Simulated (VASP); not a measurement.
# NaTl2PbF6 (Fm-3m) in VASP: single point with r2SCAN

Aim: the single point of NaTl2PbF6 with r2SCAN.

Program: VASP 6.6.1. These are calculated values, not measurements. Logs are shortened: lines on timing, memory, paths and dates and some standing lists are left out, and cuts for length are marked.

## (1) The cell of the first run

The structure is cubic, space group Fm-3m (No. 225). The conventional cell has a = 8.505 Å, b = 8.505 Å, c = 8.505 Å, α = 90.00°, β = 90.00°, γ = 90.00°. Within 4.0 Å of Tl (site symmetry -43m) lie 12 F at 3.02 Å and 4 Pb at 3.68 Å and 4 Na at 3.68 Å. Within 2.5 Å of Pb (site symmetry m-3m) lie 6 F at 1.90 Å. Within 2.5 Å of F (site symmetry 4mm) lie 1 Pb at 1.90 Å and 1 Na at 2.36 Å. Na (site symmetry m-3m) has 6 F at 2.36 Å within 3.1 Å.

## (2) Single point, r2SCAN

Input file POSCAR:

```
NaTl2PbF6
1.0
    0.0000000000      4.2527440000      4.2527440000
    4.2527440000      0.0000000000      4.2527440000
    4.2527440000      4.2527440000      0.0000000000
Tl Pb F Na
2 1 6 1
Direct
    0.2500000000      0.2500000000      0.2500000000
    0.7500000000      0.7500000000      0.7500000000
    0.0000000000      0.0000000000      0.0000000000
    0.7769000000      0.2231000000      0.2231000000
    0.2231000000      0.7769000000      0.2231000000
    0.2231000000      0.7769000000      0.7769000000
    0.7769000000      0.2231000000      0.7769000000
    0.2231000000      0.2231000000      0.7769000000
    0.7769000000      0.7769000000      0.2231000000
    0.5000000000      0.5000000000      0.5000000000
```

Input file INCAR.step1:

```
  PREC = Accurate
  ENCUT = 660
  ISMEAR = -1
  SIGMA = 0.1
  LREAL = F
  LASPH = T
  NELM = 120
  NBANDS = 56
  GGA = PE
  ALGO = Normal
  EDIFF = 1E-5
  LWAVE = T
  LCHARG = F
  GGA_COMPAT = F
```

Input file INCAR.step2:

```
  PREC = Accurate
  ENCUT = 660
  EDIFF = 1E-6
  ISMEAR = -1
  SIGMA = 0.1
  LREAL = F
  LASPH = T
  NELM = 120
  ALGO = Normal
  ISIF = 2
  LWAVE = F
  LCHARG = F
  METAGGA = R2SCAN
  LMIXTAU = T
  NBANDS = 56
  ISTART = 1
  GGA_COMPAT = F
```

Input file KPOINTS:

```
Automatic mesh
0
Gamma
  4 4 4
```

Potentials or basis: VASP PAW PBE potentials, release 64 (Tl_d, Pb_d, F, Na_pv).

The run is started by

```console
$ cat potpaw_PBE.64/Tl_d/POTCAR potpaw_PBE.64/Pb_d/POTCAR potpaw_PBE.64/F/POTCAR potpaw_PBE.64/Na_pv/POTCAR > POTCAR
$ cp INCAR.step1 INCAR
$ mpirun -np 1 vasp_std > vasp.out
$ cp INCAR.step2 INCAR
$ mpirun -np 1 vasp_std > vasp.out
```

OUTCAR:

```text
PREC = Accurate
   ENCUT = 660
   EDIFF = 1E-6
   ISMEAR = -1
   LREAL = F
   LASPH = T
   NELM = 120
   ISIF = 2
   METAGGA = R2SCAN
   ISTART = 1

 ion  position               nearest neighbor table
   1  0.250  0.250  0.250-   4 3.02   7 3.02   9 3.02   5 3.02   6 3.02   9 3.02   6 3.02   7 3.02
                             8 3.02   4 3.02   5 3.02   8 3.02   3 3.68   3 3.68   3 3.68   3 3.68
   2  0.750  0.750  0.750-   6 3.02   7 3.02   9 3.02   4 3.02   5 3.02   9 3.02   4 3.02   7 3.02
                             8 3.02   5 3.02   6 3.02   8 3.02   3 3.68   3 3.68   3 3.68   3 3.68
   3  0.000  0.000  0.000-   4 1.90   5 1.90   6 1.90   7 1.90   8 1.90   9 1.90   2 3.68   2 3.68
                             1 3.68   2 3.68   2 3.68   1 3.68   1 3.68   1 3.68
   4  0.777  0.223  0.223-   3 1.90   2 3.02   1 3.02   2 3.02   1 3.02
   5  0.223  0.777  0.223-   3 1.90   2 3.02   1 3.02   2 3.02   1 3.02
   6  0.223  0.777  0.777-   3 1.90   2 3.02   2 3.02   1 3.02   1 3.02
   7  0.777  0.223  0.777-   3 1.90   2 3.02   2 3.02   1 3.02   1 3.02
   8  0.223  0.223  0.777-   3 1.90   2 3.02   1 3.02   2 3.02   1 3.02
   9  0.777  0.777  0.223-   3 1.90   2 3.02   2 3.02   1 3.02   1 3.02
  10  0.500  0.500  0.500-

  LATTYP: Found a face centered cubic cell.
 ALAT       =     8.5054880000

  Lattice vectors:

 A1 = (   0.0000000000,   4.2527440000,   4.2527440000)
 A2 = (   4.2527440000,   0.0000000000,   4.2527440000)
 A3 = (   4.2527440000,   4.2527440000,   0.0000000000)

Analysis of symmetry for initial positions (statically):
=====================================================================
 Subroutine PRICEL returns:
 Original cell was already a primitive cell.

 Routine SETGRP: Setting up the symmetry group for a
 face centered cubic supercell.

 Subroutine GETGRP returns: Found 48 space group operations
 (whereof 48 operations were pure point group operations)
 out of a pool of 48 trial point group operations.

The static configuration has the point symmetry O_h .

Analysis of symmetry for dynamics (positions and initial velocities):
=====================================================================
 Subroutine PRICEL returns:
 Original cell was already a primitive cell.

 Routine SETGRP: Setting up the symmetry group for a
 face centered cubic supercell.

 Subroutine GETGRP returns: Found 48 space group operations
 (whereof 48 operations were pure point group operations)
 out of a pool of 48 trial point group operations.

The dynamic configuration has the point symmetry O_h .

 Subroutine INISYM returns: Found 48 space group operations
[... 104 lines left out ...]
   POTIM  = 0.5000    time-step for ionic-motion
   TEBEG  =    0.0;   TEEND  =   0.0 temperature during run
   PSTRESS=    0.0 pullay stress
   NELECT =      89.0000    total number of electrons
   NUPDOWN=      -1.0000    fix difference up-down
   EMIN   =  10.00;   EMAX   =-10.00  energy-range for DOS
   EFERMI =   0.00;   METHOD = LEGACY
   ISMEAR =    -1;   SIGMA  =   0.10  broadening in eV -4-tet -1-fermi 0-gaus
   EFERMI_NEDOS =   21; number of points for ismear=-14 and -15
   IALGO  =     38    algorithm
   IMIX   =      4    mixing-type and parameters
     AMIX     =   0.40;   BMIX     =  1.00
     AMIX_MAG =   1.60;   BMIX_MAG =  1.00
  volume/ion in A,a.u.               =      15.38       103.81
  Fermi-wavevector in a.u.,A,eV,Ry     =   1.364140  2.577851 25.318780  1.860878
  Thomas-Fermi vector in A             =   2.490482
   LORBIT       =      0    0 simple, 1 ext, 2 COOP (PROOUT), +10 PAW based schemes
   METAGGA = R2SCAN    functional components
   LHFCALC =     F    Hartree Fock is set to
   AEXX    =    0.0000 exact exchange contribution
   IVDW    =     0    specifies the selected vdW correction
   LEPSILON=     F    determine dielectric tensor
   LRPA    =     F    only Hartree local field effects (RPA)
 non-spin polarized calculation
  energy-cutoff  :      660.00
  volume of cell :      153.83
 maximum number of plane-waves:      5961
   NGX = 25   NGY = 25   NGZ = 25

 number of electron      88.9999999 magnetization

 Free energy of the ion-electron system (eV)
  ---------------------------------------------------
  ext. energy  EPLUGINS =         0.00000000
  ---------------------------------------------------
  free energy    TOTEN  =      -201.58552414 eV

  energy without entropy =     -201.52945372  energy(sigma->0) =     -201.55748893

 E-fermi :   6.6250     XC(G=0): -10.4981

 val. band max:        6.4413207736   @ k =   0.5000   0.2500   0.0000
 cond. band min:       6.8239952951   @ k =  -0.2500   0.2500   0.0000
 fundamental gap:      0.3826745216
 Fermi energy:         6.6250366016

 k-point     1 :       0.0000    0.0000    0.0000
  band No.  band energies     occupation
      1     -22.5235      2.00000
      2     -22.1976      2.00000
      3     -22.1976      2.00000
      4     -21.7227      2.00000
      5     -21.7227      2.00000
      6     -21.7227      2.00000
[... 461 lines left out ...]
     55      14.7659      0.00000
     56      15.3088      0.00000

------------------------ aborting loop because EDIFF is reached ----------------------------------------

  FORCE on cell =-STRESS in cart. coord.  units (eV):
  Direction    XX          YY          ZZ          XY          YZ          ZX
  --------------------------------------------------------------------------------------
  -------------------------------------------------------------------------------------
  Total       25.9913638     25.9913638     25.9913638      0.0000000      0.0000000     -0.0000000
  in kB      270.7085251    270.7085251    270.7085251      0.0000000      0.0000000     -0.0000000
  external PRESSURE =     270.7085251 kB  Pullay stress =       0.0000000 kB

 VOLUME and BASIS-vectors are now :
 -----------------------------------------------------------------------------
  energy-cutoff  :      660.00
  volume of cell :      153.83
      direct lattice vectors                 reciprocal lattice vectors
     0.000000000  4.252744000  4.252744000    -0.117571149  0.117571149  0.117571149
     4.252744000  0.000000000  4.252744000     0.117571149 -0.117571149  0.117571149
     4.252744000  4.252744000  0.000000000     0.117571149  0.117571149 -0.117571149

 POSITION                                       TOTAL-FORCE (eV/Angst)
 -----------------------------------------------------------------------------------
      2.12637      2.12637      2.12637         0.000000      0.000000      0.000000
      6.37912      6.37912      6.37912        -0.000000     -0.000000      0.000000
      0.00000      0.00000      0.00000        -0.000000      0.000000      0.000000
      1.89757      4.25274      4.25274         6.300282      0.000000      0.000000
      4.25274      1.89757      4.25274        -0.000000      6.300282      0.000000
      6.60791      4.25274      4.25274        -6.300282      0.000000      0.000000
      4.25274      6.60791      4.25274        -0.000000     -6.300282      0.000000
      4.25274      4.25274      1.89757        -0.000000      0.000000      6.300282
      4.25274      4.25274      6.60791        -0.000000      0.000000     -6.300282
      4.25274      4.25274      4.25274        -0.000000      0.000000      0.000000
 -----------------------------------------------------------------------------------
    total drift:                               -0.000000     -0.000000      0.000000

  FREE ENERGIE OF THE ION-ELECTRON SYSTEM (eV)
  ---------------------------------------------------
  free  energy   TOTEN  =      -201.5855241408 eV

  energy  without entropy=     -201.5294537166  energy(sigma->0) =     -201.55748893
```

OUTCAR.step1:

```text
PREC = Accurate
   ENCUT = 660
   ISMEAR = -1
   LREAL = F
   LASPH = T
[... 706 lines left out ...]
      4.25274      6.60791      4.25274        -0.000000     -6.486798     -0.000000
      4.25274      4.25274      1.89757        -0.000000      0.000000      6.486798
      4.25274      4.25274      6.60791        -0.000000      0.000000     -6.486798
      4.25274      4.25274      4.25274        -0.000000      0.000000     -0.000000
 -----------------------------------------------------------------------------------
    total drift:                               -0.000000     -0.000000      0.000000

  FREE ENERGIE OF THE ION-ELECTRON SYSTEM (eV)
  ---------------------------------------------------
  free  energy   TOTEN  =       -34.7680996613 eV

  energy  without entropy=      -34.7107819910  energy(sigma->0) =      -34.73944083
```

It took 7.1 min on 1 thread of Intel Xeon 8481C, shared host; peak memory 0.45 GiB.

What came out:

```yaml
Free_energy: -201.5855 eV
Pressure: 27.1 GPa
Largest_force: 6.300 eV/Å
Band_gap_on_the_k_mesh: zero (an odd number of electrons rules out a gap without spin polarisation)
```

Forces on the atoms (eV/Å):
```
Tl   0.000  0.000  0.000
Tl   0.000  0.000  0.000
Pb   0.000  0.000  0.000
F    6.300  0.000  0.000
F    0.000  6.300  0.000
F   -6.300  0.000  0.000
F    0.000 -6.300  0.000
F    0.000  0.000  6.300
F    0.000  0.000 -6.300
Na   0.000  0.000  0.000
```

Caveat: the cell stands under pressure; the PAW data sets were made with another functional, which shifts forces and pressure a little; spin-orbit coupling is left out, which moves the levels of the heavy elements; an odd number of electrons without spin polarisation forces a metal; a magnetic or distorted state may lie lower.

The gap in the log of VASP goes by the Fermi energy; the results here count the filled bands.